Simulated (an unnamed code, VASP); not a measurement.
## One calculation of TeAs2, two programs

The input INCAR:

```
SYSTEM = TeAs2
PREC     = Accurate       ! precision mode
ENCUT    = 520            ! plane-wave cutoff, eV
EDIFF    = 1E-6           ! SCF threshold, eV
ISMEAR   = 0              ! smearing method
SIGMA    = 0.1            ! smearing width, eV
LREAL    = .FALSE.        ! projectors in reciprocal space
LASPH    = .TRUE.         ! aspherical terms in the spheres
NELM     = 60             ! most SCF steps
ALGO     = Normal         ! electronic algorithm
ISIF     = 2              ! what is computed and relaxed
LWAVE    = .FALSE.        ! write WAVECAR
LCHARG   = .FALSE.        ! write CHGCAR
GGA      = PE             ! functional
NBANDS   = 25             ! bands
```

KPOINTS

```
regular mesh
0
G
  2 2 2
  0 0 0
```

File POSCAR:

```
TeAs2
1.0
   -3.5564540000      3.5564540000      2.9405160000
    3.5564540000     -3.5564540000      2.9405160000
    3.5564540000      3.5564540000     -2.9405160000
Te As
2 4
Direct
    0.7500000000      0.2500000000      0.5000000000
    0.0000000000      0.0000000000      0.0000000000
    0.3750000000      0.6250000000      0.2500000000
    0.3750000000      0.1250000000      0.7500000000
    0.3750000000      0.6250000000      0.7500000000
    0.8750000000      0.6250000000      0.2500000000
```

Input for the unnamed code:

```yaml
crystal:
  lattice:
    - [-3.556454, 3.556454, 2.940516]
    - [3.556454, -3.556454, 2.940516]
    - [3.556454, 3.556454, -2.940516]
  atoms:
    - { symbol: Te, position: [0.75, 0.25, 0.5] }
    - { symbol: Te, position: [0.0, 0.0, 0.0] }
    - { symbol: As, position: [0.375, 0.625, 0.25] }
    - { symbol: As, position: [0.375, 0.125, 0.75] }
    - { symbol: As, position: [0.375, 0.625, 0.75] }
    - { symbol: As, position: [0.875, 0.625, 0.25] }
basis:
  ecutwfc: 420
kpoints:
  mp_grid: { grid: [2, 2, 2] }
hamiltonian:
  xc: pbe
scf:
  occupations: { method: gaussian, width: 0.1 }
output:
  forces: true
  stress: true
  eigenvalues: true
```

Alike in both runs: task single point; functional PBE; k mesh 2 × 2 × 2; occupations gaussian, width 0.1 eV; no spin polarisation.

```csv
,VASP,unnamed code
version,VASP 6.6.1,unnamed code
potentials or method,"VASP PAW PBE potentials, release 64 (Te, As)","scalar-relativistic, plane waves, PAW"
plane-wave cutoff (eV),520,420
valence electrons in the cell,32,92
```

```tsv
	VASP	unnamed code	unnamed code less VASP
gap on the k mesh at the Fermi level (eV)	none	none	-
pressure (GPa)	-0.8	-0.8	-0.02
traceless stress, the component that is largest in VASP (GPa)	-3.09	-3.10	-0.010
```

A gap of «none» marks a metal or a gap that the smearing closes. With one functional, cell and mesh, what is left measures potentials, basis and numerics. VASP's potentials hold 32 valence electrons a cell and the unnamed code's 92, so a difference there can come from the potentials and not from the codes.

The k mesh is coarse, so the values compare programs but aren't converged. Neither program's run includes spin-orbit coupling.

Run times:

- unnamed code: 0.78 s of wall time on 1 thread of an AMD EPYC 9R45 (Zen 5), started by `dft run input.yaml --threads 1 --pin off --max-ram 2560MiB --backend cpu --events-out ev --progress --plain --runs-dir out`.

Each run was timed once on a host shared with other jobs, which can slow it. A time includes anything else that the run computed. The unnamed code was a development build.
